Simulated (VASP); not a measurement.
Wanted: the native input for a VASP 6.6.1 run.

* Task: single point
* Functional: PBE
* Potentials or basis: VASP PAW PBE potentials, release 64 (Nb_sv, C)
* Cutoff: 600 eV
* k mesh: 10 × 10 × 10
* Occupations: gaussian, width 0.027 eV
* Spin: no spin polarisation
* Dipole correction: no
* Further INCAR settings: ALGO = Normal; EDIFF = 1e-06; NBANDS = 16

The structure of NbC lies in POSCAR:

```
NbC
1.0
    0.0000000000      2.2345500000      2.2345500000
    2.2345500000      0.0000000000      2.2345500000
    2.2345500000      2.2345500000      0.0000000000
Nb C
1 1
Direct
    0.0000000000      0.0000000000      0.0000000000
    0.5000000000      0.5000000000      0.5000000000
```

These files were run (other wordings do the same):

INCAR

```
SYSTEM = NbC
  PREC = Accurate
  ENCUT = 600
  EDIFF = 1E-6
  ISMEAR = 0
  SIGMA = 0.027000000000000003
  LREAL = .FALSE.
  LASPH = .TRUE.
  NELM = 120
  ALGO = Normal
  ISIF = 2
  LWAVE = .FALSE.
  LCHARG = .TRUE.
  GGA = PE
  LELF = .TRUE.
  LVHAR = .TRUE.
  NBANDS = 16
  GGA_COMPAT = .FALSE.
```

KPOINTS

```
regular mesh
0
G
  10 10 10
  0 0 0
```

Potentials or basis: VASP PAW PBE potentials, release 64 (Nb_sv, C).

Launch:

```console
$ cat potpaw_PBE.64/Nb_sv/POTCAR potpaw_PBE.64/C/POTCAR > POTCAR
$ mpirun -np 1 vasp_std > vasp.out
```

Results of the run:

```yaml
Pressure: 2.5 GPa
Band_gap_on_the_k_mesh: zero (an odd number of electrons rules out a gap without spin polarisation)
```

Caveat: an odd number of electrons without spin polarisation forces a metal; a magnetic or distorted state may lie lower.

It took 21 s on 1 thread of Intel(R) Xeon(R) Platinum 8259CL CPU @ 2.50GHz (Skylake/Cascade Lake) (shared host), peak memory 0.17 GiB.
